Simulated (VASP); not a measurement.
A run of VASP 6.6.1 is set up as follows.

Contents of INCAR:

```
PREC     = Accurate       # precision mode
ENCUT    = 400            # plane-wave cutoff, eV
EDIFF    = 1E-6           # SCF threshold, eV
ISMEAR   = -1             # smearing method
SIGMA    = 0.02           # smearing width, eV
LREAL    = F              # projectors in reciprocal space
LASPH    = T              # aspherical terms in the spheres
NELM     = 120            # most SCF steps
ALGO     = Normal         # electronic algorithm
ISIF     = 2              # what is computed and relaxed
LWAVE    = F              # write WAVECAR
LCHARG   = F              # write CHGCAR
LDIPOL   = T            
IDIPOL   = 3            
DIPOL    = 0.5 0.5 0.293
GGA      = PE             # functional
IVDW     = 13             # dispersion correction
NBANDS   = 19             # bands
GGA_COMPAT= F            
NELMDL   = -8
```

File KPOINTS:

```
Automatic mesh
0
Gamma
  6 6 1
```

POSCAR

```
TiTeSe
1.0
    3.6831555593      0.0000000000      0.0000000000
   -1.8415777796      3.1897062804      0.0000000000
    0.0000000000      0.0000000000     30.7625539864
Ti Se Te
1 1 1
Direct
    0.0000000000      0.0000000000      0.2972932513
    0.3333333333      0.6666666667      0.3421224658
    0.6666666667      0.3333333333      0.2382747377
```

Potentials or basis: VASP PAW PBE potentials, release 64 (Ti_sv, Se, Te).

Launch:

```bash
$ cat potpaw_PBE.64/Ti_sv/POTCAR potpaw_PBE.64/Se/POTCAR potpaw_PBE.64/Te/POTCAR > POTCAR
$ mpirun -np 1 vasp_std > vasp.out
```

Q: Predict the band gap on the k mesh.

A: Zero (bands 12 and 13 overlap by 0.30 eV).

Q: What does it give for the dispersion energy per atom?

A: -0.271 eV.

Q: What does it give for the largest force?

A: 0.113 eV/Å.

Forces in eV/Å, atoms in the order of the input:
```
Ti   0.000  0.000  0.029
Se   0.000  0.000  0.084
Te   0.000  0.000 -0.113
```

Caveat: spin-orbit coupling is left out, which moves the levels of the heavy elements.

Time and hardware: the PBE+D4 single point behind this (3 atoms in its input) took 46 s on one MPI rank of Intel Xeon 8481C. The host was shared with other jobs.
